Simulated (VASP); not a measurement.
Write the native input for VASP 6.6.1 that does the following.

```
Task                               : single point
Functional                         : PBE0
Potentials or basis                : VASP PAW PBE potentials, release 64 (Al)
Cutoff                             : 400 eV
k mesh                             : 7 × 7 × 7
Occupations                        : fermi-dirac, width 0.1 eV
Spin                               : no spin polarisation
Dipole correction                  : no
Grid for exact exchange (PRECFOCK) : Normal
Further INCAR settings             : ALGO = Normal; EDIFF = 1e-06; NBANDS = 8
Share of exact exchange            : 0.25
```

The system is Al.

```
CELL_PARAMETERS angstrom
0.00000 2.01996 2.01996
2.01996 0.00000 2.01996
2.01996 2.01996 0.00000
ATOMIC_POSITIONS crystal
Al 0.00000 0.00000 0.00000
```

The input as run:

POSCAR

```
Al
1.0
    0.0000000000      2.0199631025      2.0199631025
    2.0199631025      0.0000000000      2.0199631025
    2.0199631025      2.0199631025      0.0000000000
Al
1
Direct
    0.0000000000      0.0000000000      0.0000000000
```

INCAR.step1

```
SYSTEM = Al
PREC     = Accurate       ! precision mode
ENCUT    = 400            ! plane-wave cutoff, eV
EDIFF    = 1E-5           ! SCF threshold, eV
ISMEAR   = -1             ! smearing method
SIGMA    = 0.1            ! smearing width, eV
LREAL    = .FALSE.        ! projectors in reciprocal space
LASPH    = .TRUE.         ! aspherical terms in the spheres
NELM     = 120            ! most SCF steps
ALGO     = Normal         ! electronic algorithm
ISIF     = 2              ! what is computed and relaxed
LWAVE    = .TRUE.         ! write WAVECAR
LCHARG   = .FALSE.        ! write CHGCAR
NBANDS   = 8              ! bands
GGA      = PE             ! functional
GGA_COMPAT= .FALSE.
```

INCAR.step2

```
SYSTEM = Al
PREC     = Accurate       ! precision mode
ENCUT    = 400            ! plane-wave cutoff, eV
EDIFF    = 1E-6           ! SCF threshold, eV
ISMEAR   = -1             ! smearing method
SIGMA    = 0.1            ! smearing width, eV
LREAL    = .FALSE.        ! projectors in reciprocal space
LASPH    = .TRUE.         ! aspherical terms in the spheres
NELM     = 120            ! most SCF steps
ALGO     = Normal         ! electronic algorithm
ISIF     = 2              ! what is computed and relaxed
LWAVE    = .FALSE.        ! write WAVECAR
LCHARG   = .FALSE.        ! write CHGCAR
GGA      = PE             ! functional
LHFCALC  = .TRUE.         ! exact exchange
AEXX     = 0.25           ! exact-exchange fraction
PRECFOCK = Normal       
NBANDS   = 8              ! bands
ISTART   = 1            
GGA_COMPAT= .FALSE.
```

KPOINTS

```
Automatic mesh
0
G
  7 7 7
  0 0 0
```

Potentials or basis: VASP PAW PBE potentials, release 64 (Al).

Launch:

```console
$ cat potpaw_PBE.64/Al/POTCAR > POTCAR
$ cp INCAR.step1 INCAR
$ mpirun -np 1 vasp_std > vasp.out
$ cp INCAR.step2 INCAR
$ mpirun -np 1 vasp_std > vasp.out
```

Results of the run:

```json
{"Pressure": "-2.1 GPa", "Band gap on the k mesh": "zero (an odd number of electrons rules out a gap without spin polarisation)"}
```

Caveat: the k points lie up to 0.38 Å⁻¹ apart, too coarse for converged energies and pressures of a metal; the PAW data sets were made with another functional, which shifts forces and pressure a little.

Wall time 2.1 min on 1 thread of Intel(R) Xeon(R) Processor (Emerald Rapids) (shared host), peak memory 0.12 GiB.
